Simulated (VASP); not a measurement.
# BaTiO3 (P4mm) in VASP: settings compared

Aim: see how the results for BaTiO3 move with the level of theory and the settings. Levels: PBE, r2SCAN, PBE+U, PBEsol+D4. Tasks: relaxation of cell and atoms, single point.

All numbers are computed with VASP 6.6.1; they aren't measurements. Logs are shortened: lines on timing, memory, paths and dates and some standing lists are left out, and cuts for length are marked.

### Step 1. The cell of the first run

The structure is tetragonal, space group P4mm (No. 99). The conventional cell has a = 4.000 Å, b = 4.000 Å, c = 4.018 Å, α = 90.00°, β = 90.00°, γ = 90.00°. Ba (site symmetry 4mm) has 12 O at 2.79 to 2.88 Å and 8 Ti at 3.45 to 3.49 Å within 3.7 Å. Ti (site symmetry 4mm) has 6 O at 1.89 to 2.13 Å within 2.5 Å. O (site symmetry 2mm) has 2 Ti at 2.00 Å and 4 Ba at 2.79 to 2.88 Å and 8 O at 2.83 to 2.84 Å within 2.9 Å. O (site symmetry 4mm) has 2 Ti at 1.89 to 2.13 Å within 2.5 Å.

### Step 2. Relaxation of cell and atoms, PBE

INCAR

```
PREC = Accurate
ENCUT = 600
EDIFF = 1E-7
ISMEAR = -1
SIGMA = 0.05
LREAL = F
LASPH = T
NELM = 60
ALGO = Normal
ISIF = 3
LWAVE = F
LCHARG = F
GGA = PE
IBRION = 2
NSW = 60
EDIFFG = -0.01
```

KPOINTS

```
Automatic mesh
0
Gamma
  7 7 7
```

POSCAR

```
BaTiO3
1.0
    3.9998000000      0.0000000000      0.0000000000
    0.0000000000      3.9998000000      0.0000000000
    0.0000000000      0.0000000000      4.0180000000
Ba Ti O
1 1 3
Direct
    0.0000000000      0.0000000000      0.0000000000
    0.5000000000      0.5000000000      0.4900000000
    0.0000000000      0.5000000000      0.5170000000
    0.5000000000      0.0000000000      0.5170000000
    0.5000000000      0.5000000000      0.0190000000
```

Potentials or basis: VASP PAW PBE potentials, release 64 (Ba_sv, Ti_sv, O).

Launch:

```
$ cat potpaw_PBE.64/Ba_sv/POTCAR potpaw_PBE.64/Ti_sv/POTCAR potpaw_PBE.64/O/POTCAR > POTCAR
$ mpirun -np 1 vasp_std > vasp.out
```

OUTCAR:

```text
PREC = Accurate
   ENCUT = 600
   EDIFF = 1E-7
   ISMEAR = -1
   LREAL = F
   LASPH = T
   NELM = 60
   ISIF = 3
   GGA = PE
   IBRION = 2
   NSW = 60
   EDIFFG = -0.01

 ion  position               nearest neighbor table
   1  0.000  0.000  0.000-   3 2.79   4 2.79   3 2.79   4 2.79   5 2.83   5 2.83   5 2.83   5 2.83
                             4 2.88   3 2.88   4 2.88   3 2.88   2 3.45   2 3.45   2 3.45   2 3.45
   2  0.500  0.500  0.490-   5 1.89   4 2.00   3 2.00   4 2.00   3 2.00   5 2.13   1 3.45   1 3.45
                             1 3.45   1 3.45   1 3.49   1 3.49   1 3.49   1 3.49
   3  0.000  0.500  0.517-   2 2.00   2 2.00   1 2.79   1 2.79   1 2.88   1 2.88
   4  0.500  0.000  0.517-   2 2.00   2 2.00   1 2.79   1 2.79   1 2.88   1 2.88
   5  0.500  0.500  0.019-   2 1.89   2 2.13   1 2.83   1 2.83   1 2.83   1 2.83

  LATTYP: Found a simple tetragonal cell.
 ALAT       =     3.9998000000
 C/A-ratio  =     1.0045502275

  Lattice vectors:

 A1 = (   3.9998000000,   0.0000000000,   0.0000000000)
 A2 = (   0.0000000000,   3.9998000000,   0.0000000000)
 A3 = (   0.0000000000,   0.0000000000,   4.0180000000)

Analysis of symmetry for initial positions (statically):
=====================================================================
 Subroutine PRICEL returns:
 Original cell was already a primitive cell.

 Routine SETGRP: Setting up the symmetry group for a
 simple tetragonal supercell.

 Subroutine GETGRP returns: Found  8 space group operations
 (whereof  8 operations were pure point group operations)
 out of a pool of 16 trial point group operations.

The static configuration has the point symmetry C_4v.

Analysis of symmetry for dynamics (positions and initial velocities):
=====================================================================
 Subroutine PRICEL returns:
 Original cell was already a primitive cell.

 Routine SETGRP: Setting up the symmetry group for a
 simple tetragonal supercell.

 Subroutine GETGRP returns: Found  8 space group operations
 (whereof  8 operations were pure point group operations)
 out of a pool of 16 trial point group operations.

The dynamic configuration has the point symmetry C_4v.

 Subroutine INISYM returns: Found  8 space group operations
 (whereof  8 operations are pure point group operations),
 and found     1 'primitive' translations

----------------------------------------------------------------------------------------

                                     Primitive cell

  volume of cell :      64.2816

  direct lattice vectors                    reciprocal lattice vectors
     3.999800000  0.000000000  0.000000000     0.250012501  0.000000000  0.000000000
     0.000000000  3.999800000  0.000000000     0.000000000  0.250012501  0.000000000
     0.000000000  0.000000000  4.018000000     0.000000000  0.000000000  0.248880040

  length of vectors
     3.999800000  3.999800000  4.018000000     0.250012501  0.250012501  0.248880040

  position of ions in fractional coordinates (direct lattice)
     0.000000000  0.000000000  0.000000000
     0.500000000  0.500000000  0.490000000
     0.000000000  0.500000000  0.517000000
     0.500000000  0.000000000  0.517000000
     0.500000000  0.500000000  0.019000000

  ion indices of the primitive-cell ions
   primitive index   ion index
                 1           1
                 2           2
                 3           3
                 4           4
                 5           5

----------------------------------------------------------------------------------------

 KPOINTS: Automatic mesh

Automatic generation of k-mesh.
 Grid dimensions read from file:
 generate k-points for:    7    7    7

 Generating k-lattice:

  Cartesian coordinates                     Fractional coordinates (reciprocal lattice)
     0.035716072  0.000000000  0.000000000     0.142857143  0.000000000  0.000000000
     0.000000000  0.035716072  0.000000000     0.000000000  0.142857143  0.000000000
     0.000000000  0.000000000  0.035554291     0.000000000  0.000000000  0.142857143

  Length of vectors
     0.035716072  0.035716072  0.035554291

  Shift w.r.t. Gamma in fractional coordinates (k-lattice)
     0.000000000  0.000000000  0.000000000

 Subroutine IBZKPT returns following result:
 ===========================================

 Found     40 irreducible k-points:

 Following reciprocal coordinates:
            Coordinates               Weight
  0.000000  0.000000  0.000000      1.000000
  0.142857  0.000000  0.000000      4.000000
  0.285714  0.000000  0.000000      4.000000
  0.428571  0.000000  0.000000      4.000000
  0.142857  0.142857  0.000000      4.000000
  0.285714  0.142857  0.000000      8.000000
[... 16 lines left out ...]
  0.285714  0.000000  0.285714      8.000000
  0.428571  0.000000  0.285714      8.000000
 [... further k-points ...]
   k-points           NKPTS =     40   k-points in BZ     NKDIM =     40   number of bands    NBANDS=     24
   number of dos      NEDOS =    301   number of ions     NIONS =      5
   total plane-waves  NPLWV =  32768
   dimension x,y,z NGX =    32 NGY =   32 NGZ =   32
   dimension x,y,z NGXF=    64 NGYF=   64 NGZF=   64
   ions per type =               1   1   3
   NGX,Y,Z   is equivalent  to a cutoff of  13.30, 13.30, 13.24 a.u.
   NGXF,Y,Z  is equivalent  to a cutoff of  26.60, 26.60, 26.48 a.u.
 SYSTEM =  unknown system
   PREC   = accura    normal or accurate (medium, high low for compatibility)
   ISTART =      0    job   : 0-new  1-cont  2-samecut
   ICHARG =      2    charge: 1-file 2-atom 10-const
   ISPIN  =      1    spin polarized calculation?
   LNONCOLLINEAR =      F non collinear calculations
   LSORBIT =      F    spin-orbit coupling
   LASPH  =      T    aspherical Exc in radial PAW
   ENCUT  =  600.0 eV  44.10 Ry    6.64 a.u.   7.99  7.99  8.02*2*pi/ulx,y,z
   NELM   =     60;   NELMIN=  2; NELMDL= -5     # of ELM steps
   EDIFF  = 0.1E-06   stopping-criterion for ELM
   LREAL  =      F    real-space projection
   EDIFFG = -.1E-01   stopping-criterion for IOM
   NSW    =     60    number of steps for IOM
   IBRION =      2    ionic relax: 0-MD 1-quasi-New 2-CG
   NFREE  =      1    steps in history (QN), initial steepest desc. (CG)
   ISIF   =      3    stress and relaxation
   ISYM   =      2    0-nonsym 1-usesym 2-fastsym
   POTIM  = 0.5000    time-step for ionic-motion
   TEBEG  =    0.0;   TEEND  =   0.0 temperature during run
   PSTRESS=    0.0 pullay stress
   NELECT =      40.0000    total number of electrons
   NUPDOWN=      -1.0000    fix difference up-down
   EMIN   =  10.00;   EMAX   =-10.00  energy-range for DOS
   EFERMI =   0.00;   METHOD = LEGACY
   ISMEAR =    -1;   SIGMA  =   0.05  broadening in eV -4-tet -1-fermi 0-gaus
   EFERMI_NEDOS =   21; number of points for ismear=-14 and -15
   IALGO  =     38    algorithm
   IMIX   =      4    mixing-type and parameters
     AMIX     =   0.40;   BMIX     =  1.00
     AMIX_MAG =   1.60;   BMIX_MAG =  1.00
  volume/ion in A,a.u.               =      12.86        86.76
  Fermi-wavevector in a.u.,A,eV,Ry     =   1.397653  2.641181 26.578078  1.953434
  Thomas-Fermi vector in A             =   2.520888
   LORBIT       =      0    0 simple, 1 ext, 2 COOP (PROOUT), +10 PAW based schemes
   GGA     = PE    functional components
   LHFCALC =     F    Hartree Fock is set to
   AEXX    =    0.0000 exact exchange contribution
   IVDW    =     0    specifies the selected vdW correction
   LEPSILON=     F    determine dielectric tensor
   LRPA    =     F    only Hartree local field effects (RPA)
 conjugate gradient relaxation of ions
 non-spin polarized calculation
  energy-cutoff  :      600.00
  volume of cell :       64.28
 maximum number of plane-waves:      2174
 NGX is ok and might be reduce to    32

--------------------------------------- Ionic step        1  -------------------------------------------

 number of electron      39.9999999 magnetization

 Free energy of the ion-electron system (eV)
  ---------------------------------------------------
  ext. energy  EPLUGINS =         0.00000000
  ---------------------------------------------------
  free energy    TOTEN  =       -39.98908990 eV

  energy without entropy =      -39.98908990  energy(sigma->0) =      -39.98908990

------------------------ aborting loop because EDIFF is reached ----------------------------------------

  FORCE on cell =-STRESS in cart. coord.  units (eV):
  Direction    XX          YY          ZZ          XY          YZ          ZX
  --------------------------------------------------------------------------------------
  -------------------------------------------------------------------------------------
  Total        1.4957523      1.4957523      1.8667798      0.0000000      0.0000000      0.0000000
  in kB       37.2806764     37.2806764     46.5283006      0.0000000      0.0000000      0.0000000
  external PRESSURE =      40.3632178 kB  Pullay stress =       0.0000000 kB
[... 98 lines left out ...]
  FREE ENERGIE OF THE ION-ELECTRON SYSTEM (eV)
  ---------------------------------------------------
  free  energy   TOTEN  =       -40.0132652714 eV

  energy  without entropy=      -40.0132652702  energy(sigma->0) =      -40.01326527

[... ionic steps 4 to 15 ...]

--------------------------------------- Ionic step       16  -------------------------------------------

 number of electron      39.9999995 magnetization

------------------------ aborting loop because EDIFF is reached ----------------------------------------
[... 73 lines left out ...]
--------------------------------------- Ionic step       18  -------------------------------------------

 number of electron      39.9999994 magnetization

 Free energy of the ion-electron system (eV)
  ---------------------------------------------------
  ext. energy  EPLUGINS =         0.00000000
  ---------------------------------------------------
  free energy    TOTEN  =       -40.04558655 eV

  energy without entropy =      -40.04558655  energy(sigma->0) =      -40.04558655

 E-fermi :   4.5622     XC(G=0): -10.9734

 val. band max:        3.5772460902   @ k =   0.4286   0.4286   0.4286
 cond. band min:       5.4522894088   @ k =   0.0000   0.0000   0.0000
 fundamental gap:      1.8750433185
 Fermi energy:         4.5621659155

 k-point     1 :       0.0000    0.0000    0.0000
  band No.  band energies     occupation
      1     -53.0050      2.00000
      2     -29.3367      2.00000
      3     -29.1984      2.00000
      4     -29.1984      2.00000
      5     -21.5443      2.00000
      6     -13.3183      2.00000
[... 637 lines left out ...]
     23       7.1595      0.00000
     24       8.3070      0.00000

 [... further k-points ...]

------------------------ aborting loop because EDIFF is reached ----------------------------------------

  FORCE on cell =-STRESS in cart. coord.  units (eV):
  Direction    XX          YY          ZZ          XY          YZ          ZX
  --------------------------------------------------------------------------------------
  -------------------------------------------------------------------------------------
  Total        0.0321147      0.0321147      0.0359161      0.0000000      0.0000000      0.0000000
  in kB        0.7637705      0.7637705      0.8541759      0.0000000      0.0000000      0.0000000
  external PRESSURE =       0.7939056 kB  Pullay stress =       0.0000000 kB
[... 20 lines left out ...]
  FREE ENERGIE OF THE ION-ELECTRON SYSTEM (eV)
  ---------------------------------------------------
  free  energy   TOTEN  =       -40.0455865511 eV

  energy  without entropy=      -40.0455865504  energy(sigma->0) =      -40.04558655

 reached required accuracy - stopping structural energy minimisation
```

Wall time 19 min (1 thread of Intel Xeon 8259CL, shared host); peak memory 0.25 GiB.

What came out:

```
Free energy                           : -40.0456 eV
Relaxed volume                        : 13.47 Å³/atom
Relaxed cell                          : a = 3.996 Å, b = 3.996 Å, c = 4.219 Å, α = 90.00°, β = 90.00°, γ = 90.00°
Space group after relaxing (to 0.1 Å) : P4mm (No. 99)
Energy gained by relaxing             : 11.3 meV/atom
Ionic steps                           : 18
Pressure after relaxing               : 0.1 GPa
Largest force after relaxing          : 0.006 eV/Å
Band gap on the k mesh                : 1.88 eV (least direct gap 2.34 eV)
```

Forces on the atoms (eV/Å):
```
Ba   0.000  0.000 -0.002
Ti   0.000  0.000 -0.006
O    0.000  0.000  0.006
O    0.000  0.000  0.006
O    0.000  0.000 -0.004
```

Step by step:
```csv
step,energy change (eV),largest force (eV/Å),pressure (GPa),volume (Å³)
1,0.0000,0.2769,4.04,64.28
2,-0.0135,0.4541,-3.15,67.34
3,-0.0242,0.3759,-0.43,66.09
4,-0.0338,0.2258,-0.19,66.20
5,-0.0401,0.1169,0.41,66.37
6,-0.0464,0.1176,0.04,66.74
7,-0.0506,0.1749,-0.43,67.42
8,-0.0536,0.1306,0.31,67.09
9,-0.0538,0.1151,0.56,66.98
10,-0.0557,0.1105,-0.09,67.27
11,-0.0557,0.1272,-0.20,67.32
12,-0.0561,0.0857,0.20,67.29
13,-0.0563,0.0282,0.05,67.30
14,-0.0564,0.0132,0.01,67.34
15,-0.0564,0.0155,-0.01,67.36
16,-0.0565,0.0104,0.04,67.35
17,-0.0565,0.0089,0.11,67.35
18,-0.0565,0.0059,0.08,67.37
```

Final structure:
```
Ba Ti O
1.0
     3.99582    0.00000    0.00000
     0.00000    3.99582    0.00000
     0.00000    0.00000    4.21930
Ba Ti O
1 1 3
Direct
  0.00000 0.00000 0.99084
  0.50000 0.50000 0.47199
  0.00000 0.50000 0.51934
  0.50000 0.00000 0.51934
  0.50000 0.50000 0.04149
```

Caveat: spin-orbit coupling is left out, which moves the levels of the heavy elements.

### Step 3. Relaxation of cell and atoms, r2SCAN

POSCAR is that of step 2.

INCAR.step1

```
ALGO     = Normal         # electronic algorithm
EDIFF    = 1E-4           # SCF threshold, eV
ENCUT    = 600            # plane-wave cutoff, eV
GGA      = PE             # functional
ISMEAR   = -1             # smearing method
LASPH    = T              # aspherical terms in the spheres
LCHARG   = F              # write CHGCAR
LREAL    = F              # projectors in reciprocal space
LWAVE    = T              # write WAVECAR
NELM     = 100            # most SCF steps
PREC     = Accurate       # precision mode
SIGMA    = 0.05           # smearing width, eV
```

INCAR.step2

```
ALGO     = Normal         # electronic algorithm
EDIFF    = 1E-6           # SCF threshold, eV
EDIFFG   = -0.01          # ionic threshold
ENCUT    = 600            # plane-wave cutoff, eV
IBRION   = 2              # ionic algorithm
ISIF     = 3              # what is computed and relaxed
ISMEAR   = -1             # smearing method
ISTART   = 1            
LASPH    = T              # aspherical terms in the spheres
LCHARG   = F              # write CHGCAR
LMIXTAU  = T            
LREAL    = F              # projectors in reciprocal space
LWAVE    = F              # write WAVECAR
METAGGA  = R2SCAN         # meta-GGA
NELM     = 100            # most SCF steps
NSW      = 60             # ionic steps
PREC     = Accurate       # precision mode
SIGMA    = 0.05           # smearing width, eV
```

KPOINTS

```
k-points
0
Gamma
  7 7 7
```

Potentials or basis: VASP PAW PBE potentials, release 64 (Ba_sv, Ti_sv, O).

Launch:

```
$ cat potpaw_PBE.64/Ba_sv/POTCAR potpaw_PBE.64/Ti_sv/POTCAR potpaw_PBE.64/O/POTCAR > POTCAR
$ cp INCAR.step1 INCAR
$ mpirun -np 1 vasp_std > vasp.out
$ cp INCAR.step2 INCAR
$ mpirun -np 1 vasp_std > vasp.out
```

OUTCAR:

```text
EDIFF = 1E-6
   EDIFFG = -0.01
   ENCUT = 600
   IBRION = 2
   ISIF = 3
   ISMEAR = -1
   ISTART = 1
   LASPH = T
   LREAL = F
   METAGGA = R2SCAN
   NELM = 100
   NSW = 60
   PREC = Accurate

 ion  position               nearest neighbor table
   1  0.000  0.000  0.000-   3 2.79   4 2.79   3 2.79   4 2.79   5 2.83   5 2.83   5 2.83   5 2.83
                             4 2.88   3 2.88   4 2.88   3 2.88   2 3.45   2 3.45   2 3.45   2 3.45
   2  0.500  0.500  0.490-   5 1.89   4 2.00   3 2.00   4 2.00   3 2.00   5 2.13   1 3.45   1 3.45
                             1 3.45   1 3.45   1 3.49   1 3.49   1 3.49   1 3.49
   3  0.000  0.500  0.517-   2 2.00   2 2.00   1 2.79   1 2.79   1 2.88   1 2.88
   4  0.500  0.000  0.517-   2 2.00   2 2.00   1 2.79   1 2.79   1 2.88   1 2.88
   5  0.500  0.500  0.019-   2 1.89   2 2.13   1 2.83   1 2.83   1 2.83   1 2.83

  LATTYP: Found a simple tetragonal cell.
 ALAT       =     3.9998000000
 C/A-ratio  =     1.0045502275

[... 391 lines left out ...]

  energy without entropy =      -74.27070536  energy(sigma->0) =      -74.27070536

 E-fermi :   4.5413     XC(G=0): -11.7871

 val. band max:        3.4106418346   @ k =   0.4286   0.4286   0.4286
 cond. band min:       5.7013056505   @ k =   0.0000   0.0000   0.0000
 fundamental gap:      2.2906638158
 Fermi energy:         4.5413061407

 k-point     1 :       0.0000    0.0000    0.0000
  band No.  band energies     occupation
      1     -55.3323      2.00000
      2     -30.5820      2.00000
      3     -30.4821      2.00000
      4     -30.4821      2.00000
      5     -22.1886      2.00000
      6     -14.4412      2.00000
[... 637 lines left out ...]
     23       7.4929      0.00000
     24       8.5610      0.00000

 [... further k-points ...]

------------------------ aborting loop because EDIFF is reached ----------------------------------------

  FORCE on cell =-STRESS in cart. coord.  units (eV):
  Direction    XX          YY          ZZ          XY          YZ          ZX
  --------------------------------------------------------------------------------------
  -------------------------------------------------------------------------------------
  Total       -0.0008424     -0.0008424      0.0027436      0.0000000      0.0000000      0.0000000
  in kB       -0.0206288     -0.0206288      0.0671820      0.0000000      0.0000000      0.0000000
  external PRESSURE =       0.0086415 kB  Pullay stress =       0.0000000 kB
[... 20 lines left out ...]
  FREE ENERGIE OF THE ION-ELECTRON SYSTEM (eV)
  ---------------------------------------------------
  free  energy   TOTEN  =       -74.2707053550 eV

  energy  without entropy=      -74.2707053550  energy(sigma->0) =      -74.27070536

 reached required accuracy - stopping structural energy minimisation
```

Run time: 39 min. Hardware: 1 thread of Intel Xeon 8259CL, shared host; peak memory 0.27 GiB.

What came out:

* Free energy: -74.2707 eV
* Relaxed volume: 13.09 Å³/atom
* Relaxed cell: a = 3.987 Å, b = 3.987 Å, c = 4.116 Å, α = 90.00°, β = 90.00°, γ = 90.00°
* Space group after relaxing (to 0.1 Å): P4mm (No. 99)
* Energy gained by relaxing: 3.6 meV/atom
* Ionic steps: 14
* Pressure after relaxing: 0.0 GPa
* Band gap on the k mesh: 2.29 eV (least direct gap 2.66 eV)

The path:
```csv
step,energy change (eV),largest force (eV/Å),pressure (GPa),volume (Å³)
1,0.0000,0.3064,1.06,64.28
2,-0.0074,0.2277,-0.83,65.08
3,-0.0075,0.2186,-1.07,65.18
4,-0.0125,0.1199,-0.09,65.01
5,-0.0127,0.0977,0.17,64.96
6,-0.0145,0.0789,0.19,65.02
7,-0.0163,0.0895,0.26,65.13
8,-0.0165,0.1029,0.31,65.17
9,-0.0173,0.0737,-0.38,65.52
10,-0.0173,0.0759,-0.35,65.50
11,-0.0177,0.0738,0.17,65.40
12,-0.0178,0.0568,0.05,65.42
13,-0.0179,0.0116,0.00,65.43
14,-0.0180,0.0012,0.00,65.43
```

Final structure:
```xyz
5
Lattice="3.9873 0.0000 0.0000 0.0000 3.9873 0.0000 0.0000 0.0000 4.1155" Properties=species:S:1:pos:R:3 pbc="T T T"
Ba    0.0000    0.0000    4.1041
Ti    1.9936    1.9936    1.9721
O     0.0000    1.9936    2.1266
O     1.9936    0.0000    2.1266
O     1.9936    1.9936    0.1365
```

Caveat: the PAW data sets were made with another functional, which shifts forces and pressure a little; spin-orbit coupling is left out, which moves the levels of the heavy elements.

(Continued in part 2 of 2.)
